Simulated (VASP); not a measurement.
Here is a VASP 6.6.1 calculation.

The input POSCAR:

```
TePb
1.0
    0.0000000000      3.1781469079      3.1781469079
    3.1781469079      0.0000000000      3.1781469079
    3.1781469079      3.1781469079      0.0000000000
Te Pb
1 1
Direct
    0.5000000000      0.5000000000      0.5000000000
    0.0000000000      0.0000000000      0.0000000000
```

File INCAR.step1:

```
SYSTEM = TePb
PREC = Accurate
ENCUT = 550
ISMEAR = 0
SIGMA = 0.05
LREAL = .False.
LASPH = .True.
NELM = 120
NBANDS = 17
GGA = PE
ALGO = Normal
EDIFF = 1E-5
LWAVE = .True.
LCHARG = .False.
GGA_COMPAT = .False.
```

The input INCAR.step2:

```
SYSTEM = TePb
PREC = Accurate
ENCUT = 550
EDIFF = 1E-6
ISMEAR = 0
SIGMA = 0.05
LREAL = .False.
LASPH = .True.
NELM = 120
ALGO = Normal
ISIF = 2
LWAVE = .False.
LCHARG = .False.
METAGGA = R2SCAN
LMIXTAU = .True.
NBANDS = 17
ISTART = 1
GGA_COMPAT = .False.
```

File KPOINTS:

```
regular mesh
0
Gamma
  6 6 6
  0 0 0
```

Potentials or basis: VASP PAW PBE potentials, release 64 (Te, Pb_d).

Command:

```bash
$ cat potpaw_PBE.64/Te/POTCAR potpaw_PBE.64/Pb_d/POTCAR > POTCAR
$ cp INCAR.step1 INCAR
$ mpirun -np 1 vasp_std > vasp.out
$ cp INCAR.step2 INCAR
$ mpirun -np 1 vasp_std > vasp.out
```

**Question.** Predict the band gap on the k mesh.

**Answer.** 0.90 eV.

**Question.** Predict the pressure.

**Answer.** 4.3 GPa.

Caveat: the cell stands under pressure; the PAW data sets were made with another functional, which shifts forces and pressure a little; spin-orbit coupling is left out, which moves the levels of the heavy elements. A k mesh can miss the band edges.

Timing: the r2SCAN single point behind this (2 atoms in its input) took 63 s (wall time) on one MPI rank of Intel Xeon 8481C. The host was shared with other jobs, which can slow a run.
